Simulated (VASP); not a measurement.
Input of a VASP 6.6.1 run:

Contents of INCAR:

```
SYSTEM = SiC
PREC = Accurate
ENCUT = 600
EDIFF = 1E-6
ISMEAR = 0
SIGMA = 0.02
LREAL = .FALSE.
LASPH = .TRUE.
NELM = 120
ALGO = Normal
ISIF = 2
LWAVE = .FALSE.
LCHARG = .FALSE.
GGA = PE
NBANDS = 11
GGA_COMPAT = .FALSE.
```

The input KPOINTS:

```
regular mesh
0
G
  10 10 10
  0 0 0
```

Contents of POSCAR:

```
SiC
1.0
    0.0000000000      2.1898440953      2.1898440953
    2.1898440953      0.0000000000      2.1898440953
    2.1898440953      2.1898440953      0.0000000000
Si C
1 1
Direct
    0.0000000000      0.0000000000      0.0000000000
    0.2500000000      0.2500000000      0.2500000000
```

Potentials or basis: VASP PAW PBE potentials, release 64 (Si, C).

Command:

```sh
$ cat potpaw_PBE.64/Si/POTCAR potpaw_PBE.64/C/POTCAR > POTCAR
$ mpirun -np 1 vasp_std > vasp.out
```

Question: What does it give for the band gap on the k mesh?

Answer: 1.37 eV (least direct gap 4.53 eV).

Question: What does it give for the pressure?

Answer: -0.2 GPa.

**What was measured.**

From “Insight into the structural, elastic and electronic properties of a new orthorhombic 6O-SiC polytype”, 2020, pmc:7200658, for a bulk crystal of SiC: band gap 2.4 eV (indirect).

Measured gap of SiC: 2.4 eV (indirect; quoted in “Insight into the structural, elastic and electronic properties of a new orthorhombic 6O-SiC polytype”, 2020, pmc:7200658). This calculation gives 1.37 eV (-1.03 eV). The value is that of PBE on a finite k mesh, which can miss the band edges, without temperature or zero-point motion. Semilocal functionals fall short of measured gaps as a rule.

The PBE single point behind this (2 atoms in its input) took 13 s of wall time on one MPI rank of Intel Xeon 8481C. The host was shared with other jobs.
